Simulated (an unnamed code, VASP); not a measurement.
**Two plane-wave programs on Be2SbP3**

```
CELL_PARAMETERS angstrom
4.63776 0.00000 0.00000
-1.36797 6.57371 0.00000
-0.49679 -1.95359 8.99659
ATOMIC_POSITIONS crystal
Be 0.74704 0.95886 0.12728
Be 0.74688 0.97408 0.62869
Be 0.26057 0.95860 0.37499
Be 0.26943 0.97543 0.88068
Sb 0.90601 0.65223 0.94274
Sb 0.90888 0.65325 0.46689
P 0.07737 0.19295 0.04629
P 0.07422 0.19054 0.52848
P 0.72865 0.94752 0.36502
P 0.73984 0.96848 0.86671
P 0.26881 0.94390 0.13337
P 0.27231 0.96129 0.63888
```

Change from the starting cell: the structure that the rattled cell fell into.

Alike in both runs: task single point; functional PBE; k mesh 4 × 4 × 2; occupations gaussian, width 0.1 eV; no spin polarisation.

|  | VASP | unnamed code |
| --- | --- | --- |
| version | VASP 6.6.1 | unnamed code |
| potentials or method | VASP PAW PBE potentials, release 64 (Be, Sb, P) | scalar-relativistic, plane waves, PAW |
| plane-wave cutoff (eV) | 520 | 420 |
| valence electrons in the cell | 48 | 68 |

The unnamed code gave:

```
gap on the k mesh at the Fermi level (eV)                     : none
pressure (GPa)                                                : 0.5
traceless stress, the component that is largest in VASP (GPa) : 0.53
rms of the force components (eV/Å)                            : 0.120
```

Question: What did VASP give for the same quantities?

Answer: gap on the k mesh at the Fermi level (eV): none; pressure (GPa): 0.4; traceless stress, the component that is largest in VASP (GPa): 0.50; rms of the force components (eV/Å): 0.120.

Atom by atom the forces differ by 0.023 eV/Å (rms over components). A gap of «none» marks a metal or a gap that the smearing closes. VASP's potentials hold 48 valence electrons a cell and the unnamed code's 68, so a difference there can come from the potentials and not from the codes.

Spin-orbit coupling is off throughout.

Cost of the runs:

- unnamed code: 9.6 s of wall time on 1 thread of an Intel Xeon 6975P-C (Granite Rapids), started by `dft run input.yaml --threads 1 --pin off --max-ram 2560MiB --backend cpu --events-out ev --progress --plain --runs-dir out`.

Each time is that of a single run on a host shared with other jobs, which can slow it. A run may also have computed things that aren't shown. The unnamed code was a development build. These times show the scale of the cost.
